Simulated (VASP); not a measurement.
# KCdCO3F (P1) in VASP: a series of runs, part 2 of 2

VASP 6.6.1.

### Step 3. Relaxation of cell and atoms, PBE

Input file INCAR:

```
ALGO     = Normal         # electronic algorithm
EDIFF    = 1E-6           # SCF threshold, eV
EDIFFG   = -0.05          # ionic threshold
ENCUT    = 600            # plane-wave cutoff, eV
GGA      = PE             # functional
IBRION   = 2              # ionic algorithm
ISIF     = 3              # what is computed and relaxed
ISMEAR   = 0              # smearing method
LASPH    = T              # aspherical terms in the spheres
LCHARG   = F              # write CHGCAR
LREAL    = F              # projectors in reciprocal space
LWAVE    = F              # write WAVECAR
NELM     = 60             # most SCF steps
NSW      = 100            # ionic steps
PREC     = Accurate       # precision mode
SIGMA    = 0.1            # smearing width, eV
```

Input file KPOINTS:

```
k-points
0
Gamma
  4 4 4
```

Input file POSCAR:

```
KCdCO3F
1.0
    5.1403211170     -0.0198695704      0.1041401027
   -2.5721778717      4.3902439635     -0.0700815736
   -0.1014272786      0.0465134527      4.4139401923
K Cd C O F
1 1 1 3 1
Direct
    0.0166181510     -0.0062896672      0.0004442762
    0.6661058923      0.3226836975      0.5000279610
    0.3214794528      0.6429797237      0.5137757153
    0.1952987717      0.3765573630      0.4976778053
    0.1966431515      0.8039719617      0.4967139823
    0.6017540996      0.8149862542      0.5016769367
    0.6595719809      0.3127268486      0.0223450008
```

Potentials or basis: VASP PAW PBE potentials, release 64 (K_sv, Cd, C, O, F).

Launch:

```
$ cat potpaw_PBE.64/K_sv/POTCAR potpaw_PBE.64/Cd/POTCAR potpaw_PBE.64/C/POTCAR potpaw_PBE.64/O/POTCAR potpaw_PBE.64/F/POTCAR > POTCAR
$ mpirun -np 1 vasp_std > vasp.out
```

OUTCAR:

```text
EDIFF = 1E-6
   EDIFFG = -0.05
   ENCUT = 600
   GGA = PE
   IBRION = 2
   ISIF = 3
   ISMEAR = 0
   LASPH = T
   LREAL = F
   NELM = 60
   NSW = 100
   PREC = Accurate

 ion  position               nearest neighbor table
   1  0.017  0.994  0.000-   5 2.73   4 2.77   5 2.77   4 2.77   7 2.85   6 2.87   6 2.88   2 3.62
                             2 3.62   2 3.66   2 3.69   2 3.73   2 3.75
   2  0.666  0.323  0.500-   7 2.11   7 2.31   6 2.43   5 2.51   4 2.57   5 2.58   4 2.59   6 2.69
                             3 2.90   1 3.62   1 3.62   1 3.66   1 3.69   1 3.73   1 3.75
   3  0.321  0.643  0.514-   4 1.17   6 1.25   5 1.27   2 2.90
   4  0.195  0.377  0.498-   3 1.17   2 2.57   2 2.59   1 2.77   1 2.77
   5  0.197  0.804  0.497-   3 1.27   2 2.51   2 2.58   1 2.73   1 2.77
   6  0.602  0.815  0.502-   3 1.25   2 2.43   2 2.69   1 2.87   1 2.88
   7  0.660  0.313  0.022-   2 2.11   2 2.31   1 2.85

  LATTYP: Found a triclinic cell.
 ALAT       =     5.0887378091
 B/A-ratio  =     0.9961587063
 C/A-ratio  =     0.8676710316
 COS(alpha) =     0.0041610528
 COS(beta)  =     0.0069322880
 COS(gamma) =     0.4876340665

  Lattice vectors:

 A1 = (   2.5721778717,  -4.3902439635,   0.0700815736)
 A2 = (  -2.5681432453,  -4.3703743931,  -0.0340585291)
 A3 = (   0.1014272786,  -0.0465134527,  -4.4139401923)

Analysis of symmetry for initial positions (statically):
=====================================================================
 Subroutine PRICEL returns:
 Original cell was already a primitive cell.

 Routine SETGRP: Setting up the symmetry group for a
 triclinic supercell.

 Subroutine GETGRP returns: Found  1 space group operations
 (whereof  1 operations were pure point group operations)
 out of a pool of  2 trial point group operations.

The static configuration has the point symmetry C_1 .

Analysis of symmetry for dynamics (positions and initial velocities):
=====================================================================
 Subroutine PRICEL returns:
 Original cell was already a primitive cell.

 Routine SETGRP: Setting up the symmetry group for a
 triclinic supercell.

 Subroutine GETGRP returns: Found  1 space group operations
 (whereof  1 operations were pure point group operations)
 out of a pool of  2 trial point group operations.

The dynamic configuration has the point symmetry C_1 .
[... 151 lines left out ...]
 number of electron      50.0000006 magnetization

 Free energy of the ion-electron system (eV)
  ---------------------------------------------------
  ext. energy  EPLUGINS =         0.00000000
  ---------------------------------------------------
  free energy    TOTEN  =       -38.81114551 eV

  energy without entropy =      -38.81114551  energy(sigma->0) =      -38.81114551

------------------------ aborting loop because EDIFF is reached ----------------------------------------

  FORCE on cell =-STRESS in cart. coord.  units (eV):
  Direction    XX          YY          ZZ          XY          YZ          ZX
  --------------------------------------------------------------------------------------
  -------------------------------------------------------------------------------------
  Total       10.4583872     11.7267735      1.8783944      0.6834382      0.4662038      0.2774601
  in kB      168.5131781    188.9503445     30.2660639     11.0120550      7.5118171      4.4706398
  external PRESSURE =     129.2431955 kB  Pullay stress =       0.0000000 kB
[... 104 lines left out ...]
  FREE ENERGIE OF THE ION-ELECTRON SYSTEM (eV)
  ---------------------------------------------------
  free  energy   TOTEN  =       -37.5603429418 eV

  energy  without entropy=      -37.5603429417  energy(sigma->0) =      -37.56034294

 E-fermi :   0.0231     XC(G=0):  -9.0917

 val. band max:       -0.4614626003   @ k =   0.5000   0.5000  -0.0000
 cond. band min:       2.4617786022   @ k =   0.0000   0.0000   0.0000
 fundamental gap:      2.9232412025
 Fermi energy:         0.0231011690

 k-point     1 :       0.0000    0.0000    0.0000
  band No.  band energies     occupation
      1     -28.1103      2.00000
      2     -22.0890      2.00000
      3     -21.2558      2.00000
      4     -18.9405      2.00000
      5     -18.8869      2.00000
      6     -11.6440      2.00000
[... 781 lines left out ...]
     29       7.9770      0.00000
     30       8.7458      0.00000

 [... further k-points ...]

[... ionic steps 4 to 39 ...]

--------------------------------------- Ionic step       40  -------------------------------------------

 number of electron      49.9999995 magnetization

------------------------ aborting loop because EDIFF is reached ----------------------------------------
[... 77 lines left out ...]
--------------------------------------- Ionic step       42  -------------------------------------------

 number of electron      49.9999995 magnetization

 Free energy of the ion-electron system (eV)
  ---------------------------------------------------
  ext. energy  EPLUGINS =         0.00000000
  ---------------------------------------------------
  free energy    TOTEN  =       -40.06991206 eV

  energy without entropy =      -40.06991206  energy(sigma->0) =      -40.06991206

 E-fermi :  -0.1246     XC(G=0):  -8.9316

 val. band max:       -0.6657560394   @ k =  -0.2500   0.2500   0.5000
 cond. band min:       2.3616467135   @ k =   0.0000   0.0000   0.0000
 fundamental gap:      3.0274027530
 Fermi energy:        -0.1245603727

 k-point     1 :       0.0000    0.0000    0.0000
  band No.  band energies     occupation
      1     -28.3757      2.00000
      2     -22.1449      2.00000
      3     -21.5567      2.00000
      4     -19.0078      2.00000
      5     -19.0014      2.00000
      6     -11.8975      2.00000
[... 817 lines left out ...]
  FREE ENERGIE OF THE ION-ELECTRON SYSTEM (eV)
  ---------------------------------------------------
  free  energy   TOTEN  =       -40.0699120600 eV

  energy  without entropy=      -40.0699120600  energy(sigma->0) =      -40.06991206

 reached required accuracy - stopping structural energy minimisation
```

OSZICAR:

```text
N       E                     dE             d eps       ncg     rms          rms(c)
DAV:   1     0.461194723537E+03    0.46119E+03   -0.29494E+04  2160   0.182E+03
DAV:   2    -0.129693364979E+02   -0.47416E+03   -0.46038E+03  2664   0.444E+02
DAV:   3    -0.435252888273E+02   -0.30556E+02   -0.30416E+02  2550   0.117E+02
[... 402 lines left out ...]
DAV:   2    -0.400702077939E+02    0.15178E-02   -0.11443E-02  2592   0.822E-01    0.119E-01
DAV:   3    -0.400699621065E+02    0.24569E-03   -0.52843E-04  2626   0.228E-01    0.785E-02
DAV:   4    -0.400699170934E+02    0.45013E-04   -0.13488E-04  3178   0.100E-01    0.387E-02
DAV:   5    -0.400699128772E+02    0.42162E-05   -0.23242E-05  3140   0.394E-02    0.880E-03
DAV:   6    -0.400699120600E+02    0.81717E-06   -0.14128E-06  1772   0.153E-02
  42 F= -.40069912E+02 E0= -.40069912E+02  d E =-.816214E-03
```

CONTCAR:

```text
KCdCO3F
   1.00000000000000
     5.2314207244467275   -0.0108667217796889    0.1087118140394509
    -2.6087682637892060    4.5475585260477143   -0.0883772298572703
    -0.1020787624891537    0.0314543421823145    4.5307078530798588
  K               Cd              C               O               F
     1     1     1     3     1
Direct
     0.9922566096165388    0.9882953419391907    0.0050510153729063
     0.6659029894712576    0.3233863032828451    0.5036711572766963
     0.3328029571812836    0.6572120182309925    0.5051929094939385
     0.2642315228717003    0.3821502624849701    0.5043263356270685
     0.1260778088353951    0.7261359856560748    0.5060279884232708
     0.6085925494023176    0.8638298053051208    0.5044986643152797
     0.6676070624215102    0.3266064646008095    0.0038936070908434

  0.00000000E+00  0.00000000E+00  0.00000000E+00
  0.00000000E+00  0.00000000E+00  0.00000000E+00
  0.00000000E+00  0.00000000E+00  0.00000000E+00
  0.00000000E+00  0.00000000E+00  0.00000000E+00
  0.00000000E+00  0.00000000E+00  0.00000000E+00
  0.00000000E+00  0.00000000E+00  0.00000000E+00
  0.00000000E+00  0.00000000E+00  0.00000000E+00
```

Run time: 32 min. Hardware: 1 thread of AMD EPYC 9R45 (Zen 5), shared host; peak memory 0.33 GiB.

What came out:

- Free energy: -40.0699 eV
- Relaxed volume: 15.39 Å³/atom
- Relaxed cell: a = 5.233 Å, b = 5.243 Å, c = 4.532 Å, α = 89.98°, β = 90.10°, γ = 119.97°
- Space group after relaxing (to 0.1 Å): P-6 (No. 174)
- Pressure after relaxing: -0.1 GPa
- Largest force after relaxing: 0.041 eV/Å
- Band gap on the k mesh: 3.03 eV (least direct gap 3.70 eV)

Forces on the atoms (eV/Å):
```
K    0.040  0.009 -0.005
Cd  -0.005  0.000  0.014
C   -0.013  0.015 -0.026
O   -0.019  0.031  0.006
O    0.027 -0.025  0.000
O   -0.035 -0.018  0.005
F    0.004 -0.012  0.006
```

Final structure:
```
CELL_PARAMETERS angstrom
5.23142 -0.01087 0.10871
-2.60877 4.54756 -0.08838
-0.10208 0.03145 4.53071
ATOMIC_POSITIONS crystal
K 0.99226 0.98830 0.00505
Cd 0.66590 0.32339 0.50367
C 0.33280 0.65721 0.50519
O 0.26423 0.38215 0.50433
O 0.12608 0.72614 0.50603
O 0.60859 0.86383 0.50450
F 0.66761 0.32661 0.00389
```

Levels at points of the mesh, in eV from the valence-band top:
```csv
k point,band 22,band 23,band 24,band 25,band 26,band 27,band 28,band 29
"(0.00, 0.00, 0.00)",-1.33,-1.21,-1.19,-0.67,3.03,5.88,6.85,8.89
"(0.50, 0.00, 0.00)",-1.61,-1.20,-1.18,0.00,4.63,5.94,6.34,8.45
"(0.00, 0.50, 0.00)",-1.60,-1.21,-1.17,-0.01,4.63,5.95,6.32,8.43
"(0.50, 0.50, 0.00)",-1.60,-1.21,-1.17,-0.01,4.62,5.95,6.33,8.41
"(0.00, 0.00, 0.50)",-1.48,-1.16,-1.15,0.00,4.99,5.21,6.67,8.95
"(0.50, 0.00, 0.50)",-1.39,-1.17,-0.87,0.00,5.98,5.99,7.35,8.11
"(0.00, 0.50, 0.50)",-1.39,-1.16,-0.88,0.00,5.97,6.00,7.34,8.11
"(0.50, 0.50, 0.50)",-1.38,-1.17,-0.87,0.00,5.97,5.99,7.36,8.14
```

Caveat: the relaxation stopped at a loose force limit of 0.05 eV/Å, so its end isn't a converged minimum. As with any semilocal functional, this PBE gap is likely too small.
